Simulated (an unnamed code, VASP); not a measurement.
**Al2Fe: VASP beside the unnamed code**

```
CELL_PARAMETERS angstrom
7.27410 0.00000 0.00000
0.00000 7.27410 0.00000
0.00000 0.00000 3.63705
ATOMIC_POSITIONS crystal
Fe 0.99799 0.24821 0.49151
Fe 0.25168 0.00549 0.50100
Fe 0.50601 0.24967 0.50780
Fe 0.49996 0.50577 0.00008
Fe 0.75467 0.49803 0.49804
Al 0.24719 0.25084 0.00057
Al 0.99363 0.49511 0.00643
Al 0.99328 0.75016 0.51104
Al 0.25038 0.50295 0.50556
Al 0.24974 0.75150 0.99753
Al 0.50624 0.00067 0.01138
Al 0.75410 0.99995 0.51354
Al 0.75530 0.24881 0.00690
Al 0.49740 0.74962 0.48776
Al 0.74709 0.74935 0.99090
```

Alike in both runs: task single point; functional PBE; k mesh 1 × 1 × 1; collinear spin.

|  | VASP | unnamed code |
| --- | --- | --- |
| version | VASP 6.6.1 | unnamed-code development build |
| potentials or method | VASP PAW PBE potentials, release 64 (Fe, Al) | scalar-relativistic |
| plane-wave cutoff (eV) | 600 | 1225 |
| occupations | fermi-dirac, width 0.1 eV | fermi-dirac |

|  | VASP | unnamed code | unnamed code less VASP |
| --- | --- | --- | --- |
| net moment per atom (μB) | 0.34 | 0.34 | -0.001 |
| size of the moment on the site where the two differ most (μB) | 0.03 | 0.10 | +0.069 |

Site moments also hang on the region over which each program counts them. The unnamed code's warnings: stability check not made.

The k mesh is coarse, so the values compare programs but aren't converged.
